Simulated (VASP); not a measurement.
A run of VASP 6.6.1:

File INCAR:

```
PREC = Accurate
ENCUT = 600
EDIFF = 1E-6
ISMEAR = -1
SIGMA = 0.02
LREAL = False
LASPH = True
NELM = 120
ALGO = Normal
ISIF = 2
LWAVE = False
LCHARG = False
GGA = PE
NBANDS = 31
GGA_COMPAT = False
```

KPOINTS

```
regular mesh
0
Gamma
  12 12 4
```

POSCAR

```
Al3GaN4
1.0
    3.1250569328      0.0000000000      0.0000000000
   -1.5625284664      2.7063786921      0.0000000000
    0.0000000000      0.0000000000     10.0734021820
Al Ga N
3 1 4
Direct
    0.3333333333      0.6666666667      0.0018689427
    0.3333333333      0.6666666667      0.4950864080
    0.6666666667      0.3333333333      0.2486614902
    0.6666666667      0.3333333333      0.7494173187
    0.3333333333      0.6666666667      0.1902260298
    0.3333333333      0.6666666667      0.6833152002
    0.6666666667      0.3333333333      0.4369173732
    0.6666666667      0.3333333333      0.9445072372
```

Potentials or basis: VASP PAW PBE potentials, release 64 (Al, Ga_d, N).

Launch:

```bash
$ cat potpaw_PBE.64/Al/POTCAR potpaw_PBE.64/Ga_d/POTCAR potpaw_PBE.64/N/POTCAR > POTCAR
$ mpirun -np 1 vasp_std > vasp.out
```

Hardware: 1 thread of Oxide Virtual Turin-like Processor, with other jobs on the host.

Q: How long does it take, and how much memory?

A: It took 4.1 min on 1 thread of Oxide Virtual Turin-like Processor, with other jobs on the host, peak memory 0.33 GiB. Counts: scf iterations 14, k points 69.
